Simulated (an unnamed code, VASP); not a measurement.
One calculation of C3N2, two programs

INCAR

```
ALGO     = Normal         # electronic algorithm
EDIFF    = 1E-7           # SCF threshold, eV
EDIFFG   = -0.04          # ionic threshold
ENCUT    = 600            # plane-wave cutoff, eV
GGA      = PE             # functional
IBRION   = 2              # ionic algorithm
ISIF     = 3              # what is computed and relaxed
ISMEAR   = 0              # smearing method
ISPIN    = 2              # spin polarisation
LASPH    = T              # aspherical terms in the spheres
LCHARG   = F              # write CHGCAR
LORBIT   = 11             # projections on sites
LREAL    = F              # projectors in reciprocal space
LWAVE    = F              # write WAVECAR
MAGMOM   = 1 1 1 1 1      # initial moments
NELM     = 150            # most SCF steps
NSW      = 90             # ionic steps
PREC     = Accurate       # precision mode
SIGMA    = 0.1            # smearing width, eV
```

KPOINTS

```
k-points
0
Gamma
  6 6 4
```

POSCAR

```
C3N2
1.0
    3.6630719200      0.0000000000      0.0000000000
   -1.8315359600      3.1723133400      0.0000000000
    0.0000000000      0.0000000000      5.8435534300
C N
3 2
Direct
    0.3333333300      0.6666666700      0.5802750000
    0.6666666700      0.3333333300      0.4197250000
    0.0000000000      0.0000000000      0.0000000000
    0.3333333300      0.6666666700      0.1648329900
    0.6666666700      0.3333333300      0.8351670100
```

Input for the unnamed code:

```yaml
crystal:
  lattice:
    - [3.66307192, 0.0, 0.0]
    - [-1.83153596, 3.17231334, 0.0]
    - [0.0, 0.0, 5.84355343]
  atoms:
    - { symbol: C, position: [0.33333333, 0.66666667, 0.580275], spin: 1.0 }
    - { symbol: C, position: [0.66666667, 0.33333333, 0.419725], spin: 1.0 }
    - { symbol: C, position: [0.0, 0.0, 0.0], spin: 1.0 }
    - { symbol: "N", position: [0.33333333, 0.66666667, 0.16483299], spin: 1.0 }
    - { symbol: "N", position: [0.66666667, 0.33333333, 0.83516701], spin: 1.0 }
basis:
  ecutwfc: 420
kpoints:
  mp_grid: { grid: [6, 6, 4] }
hamiltonian:
  xc: pbe
scf:
  occupations: { method: gaussian, width: 0.1 }
  lower_state_search: "off"
output:
  forces: true
  stress: true
  eigenvalues: true
  populations: true
magnetization:
  spin_polarized: true
relax:
  adjacent_minimum: "off"
  f_tol: 0.04
  max_steps: 70
  cell: { stress_tol: 0.4 }
```

Change from the starting cell: species swapped into the Mg2Sb3 type (P-3m1, No. 164).

Alike in both runs: task relaxation of cell and atoms; functional PBE; k mesh 6 × 6 × 4; occupations gaussian, width 0.1 eV; collinear spin.

```csv
,VASP,unnamed code
version,VASP 6.6.1,unnamed code
potentials or method,"VASP PAW PBE potentials, release 64 (C, N), cutoff 600 eV","scalar-relativistic, plane waves, PAW"
valence electrons in the cell,22,22
```

The unnamed code gave:

```
gap on the k mesh at the Fermi level, each at its own relaxed structure (eV) : 1.72
net moment per atom (μB)                                                     : 0.00
relaxed volume (Å³/atom)                                                     : 5.71
relaxed length of the cell vector where the two differ most in proportion (Å)              : 5.155
```

Estimate VASP's values.

gap on the k mesh at the Fermi level, each at its own relaxed structure (eV): 1.72; net moment per atom (μB): 0.00; relaxed volume (Å³/atom): 5.71; relaxed length of the cell vector where the two differ most in proportion (Å): 5.157.

The unnamed code's warnings: seeded moment not kept.

Noted on VASP's run: the volume moved by over 15 %.

Run times:

|  | unnamed code | VASP |
| --- | --- | --- |
| wall time | 59 s | not given |
| run on | 1 thread | 1 core |
| processor | Arm Neoverse V1 | Intel Xeon 6975P-C (Granite Rapids) |
| launch command | `dft run input.yaml --threads 1 --pin off --max-ram 2560MiB --backend cpu --events-out ev --progress --plain --runs-dir out` | `mpirun -np 1 vasp_std > vasp.out` |

Each run was timed once on a host shared with other jobs, which can slow it. The unnamed code's time covers its whole relaxation, of 14 steps. The unnamed code was a development build. These times show the scale of the cost.
